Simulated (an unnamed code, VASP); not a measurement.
# Na: VASP beside the unnamed code

File INCAR:

```
SYSTEM = Na
PREC     = Accurate       ! precision mode
ENCUT    = 520            ! plane-wave cutoff, eV
EDIFF    = 1E-6           ! SCF threshold, eV
ISMEAR   = -1             ! smearing method
SIGMA    = 0.1            ! smearing width, eV
LREAL    = .False.        ! projectors in reciprocal space
LASPH    = .True.         ! aspherical terms in the spheres
NELM     = 60             ! most SCF steps
ALGO     = Normal         ! electronic algorithm
ISIF     = 2              ! what is computed and relaxed
LWAVE    = .False.        ! write WAVECAR
LCHARG   = .True.         ! write CHGCAR
LELF     = .True.         ! ELF
LVHAR    = .True.       
NBANDS   = 10             ! bands
```

The input KPOINTS:

```
Automatic mesh
0
Gamma
  12 12 12
  0 0 0
```

Contents of POSCAR:

```
Na
1.0
    0.0000000000      2.5920675642      2.5920675642
    2.5920675642      0.0000000000      2.5920675642
    2.5920675642      2.5920675642      0.0000000000
Na
1
Direct
    0.0000000000      0.0000000000      0.0000000000
```

Input for the unnamed code:

```yaml
crystal:
  lattice:
    - [0.0, 2.5920675642, 2.5920675642]
    - [2.5920675642, 0.0, 2.5920675642]
    - [2.5920675642, 2.5920675642, 0.0]
  atoms:
    - { symbol: Na, position: [0.0, 0.0, 0.0] }
hamiltonian:
  xc: lda
  pseudopotentials:
    kind: paw
    paw:
      Na: "pseudopotentials/Na.paw"
basis:
  ecutwfc: 420
  fft_grid_basis: typed
kpoints:
  mp_grid: { grid: [12, 12, 12], shift: [0, 0, 0] }
magnetization:
  spin_polarized: false
scf:
  occupations: { method: fermi_dirac, width: 0.1 }
  lower_state_search: "off"
output:
  stress: true
```

Alike in both runs: task single point; functional LDA; k mesh 12 × 12 × 12; occupations fermi-dirac, width 0.1 eV; no spin polarisation.

|  | VASP | unnamed code |
| --- | --- | --- |
| version | VASP 6.6.1 | unnamed code |
| potentials or method | VASP PAW LDA potentials, release 64 (Na_pv), cutoff 520 eV | plane waves (420 eV) with PAW, scalar-relativistic |
| valence electrons in the cell | 7 | 9 |

|  | VASP | unnamed code | unnamed code less VASP |
| --- | --- | --- | --- |
| pressure (GPa) | -0.4 | -0.4 | +0.03 |

LDA's correlation is that of Perdew and Zunger in VASP and of Perdew and Wang (1992) in the unnamed code. VASP's potentials hold 7 valence electrons a cell and the unnamed code's 9, so a difference there can come from the potentials and not from the codes.
